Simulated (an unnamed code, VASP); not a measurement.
# Pd: VASP and the unnamed code over several settings

```
Pd
1.0
     0.00000    1.94650    1.94650
     1.94650    0.00000    1.94650
     1.94650    1.94650    0.00000
Pd
1
Direct
  0.00000 0.00000 0.00000
```

Single points on this cell with VASP 6.6.1 and the unnamed code. Each row is one pair of runs. Alike in all rows: smearing: fermi-dirac, width 0.05 eV.

```tsv
level	spin	k mesh	VASP's potentials, cutoff	unnamed code's potentials, cutoff	gap on the k mesh at the Fermi level (eV), VASP	gap on the k mesh at the Fermi level (eV), the unnamed code
HF	off	6 × 6 × 6	VASP PAW PBE potentials, release 64 (Pd_sv_GW), 470 eV	unnamed-code PAW, 420 eV	none	none
r2SCAN50	off	6 × 6 × 6	VASP PAW PBE potentials, release 64 (Pd_sv_GW), 510 eV	unnamed-code PAW, 500 eV	none	none
PBE0	non-collinear, zero start, SOC	5 × 5 × 5	VASP PAW PBE potentials, release 64 (Pd_sv_GW), 470 eV	unnamed-code PAW, 420 eV	-	-
r2SCANh	off	6 × 6 × 6	VASP PAW PBE potentials, release 64 (Pd_sv_GW), 510 eV	unnamed-code PAW, 500 eV	none	none
B3LYP	off	6 × 6 × 6	VASP PAW PBE potentials, release 64 (Pd), 520 eV	unnamed-code PAW, 420 eV	none	none
BHLYP	off	6 × 6 × 6	VASP PAW PBE potentials, release 64 (Pd), 520 eV	unnamed-code PAW, 420 eV	none	none
```

VASP's potentials hold 10 valence electrons a cell and the unnamed code's 18 in some rows, so a difference there can come from the potentials and not from the codes.

A gap of «none» marks a metal or a gap that the smearing closes.

The k mesh is coarse, so the values compare programs but aren't converged. Noted on the unnamed code's runs: Pulay correction over one GPa.

Wall times: r2SCAN50 single point in the unnamed code, 6.4 s on 2 threads. Between them, the runs used 1 to 2 threads of various AMD EPYC, Arm Neoverse and Intel Xeon processors. The hosts were shared, so the times are rough. The unnamed code was a development build.
